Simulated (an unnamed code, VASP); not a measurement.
Two plane-wave programs on SiNi3

```
CELL_PARAMETERS angstrom
1.26641 0.73116 7.50558
-1.26641 0.73116 7.50558
0.00000 -1.46233 7.50558
ATOMIC_POSITIONS crystal
Ni 0.25473 0.25473 0.25473
Ni 0.50000 0.50000 0.50000
Ni 0.74527 0.74527 0.74527
Si 0.00000 0.00000 0.00000
```

Alike in both runs: task single point; functional PBEsol; k mesh 12 × 12 × 12; occupations fermi-dirac, width 0.05 eV; collinear spin.

```csv
,VASP,unnamed code
version,VASP 6.6.1,unnamed code
potentials or method,"VASP PAW PBE potentials, release 64 (Ni, Si)",unnamed-code PAW
plane-wave cutoff (eV),540,420
valence electrons in the cell,34,58
```

VASP gave:

| Quantity | Value |
| --- | --- |
| gap on the k mesh at the Fermi level (eV) | none |
| pressure (GPa) | 7.2 |
| traceless stress, the component that is largest in VASP (GPa) | 1.08 |
| rms of the force components (eV/Å) | 0.084 |
| net moment per atom (μB) | 0.00 |
| size of the moment on the site where the two differ most (μB) | 0.00 |

Problem. Which values does the unnamed code return?

Solution. gap on the k mesh at the Fermi level (eV): none; pressure (GPa): 6.9; traceless stress, the component that is largest in VASP (GPa): 0.95; rms of the force components (eV/Å): 0.061; net moment per atom (μB): 0.06; size of the moment on the site where the two differ most (μB): 0.19.

VASP's potentials were made for PBE, not for PBEsol. Site moments also hang on the region over which each program counts them. Atom by atom the forces differ by 0.023 eV/Å (rms over components). A gap of «none» marks a metal or a gap that the smearing closes. VASP's potentials hold 34 valence electrons a cell and the unnamed code's 58, so a difference there can come from the potentials and not from the codes.

Run times:

- unnamed code: 63 s of wall time on 1 thread of an Intel Xeon at 2.3 GHz, started by `dft run input.yaml --threads 1 --pin off --max-ram 3584MiB --backend cpu --events-out ev --progress --plain --runs-dir out`.

Each run was timed once on a shared host, so it is rough. A run may also have computed things that aren't shown. The unnamed code was a development build.
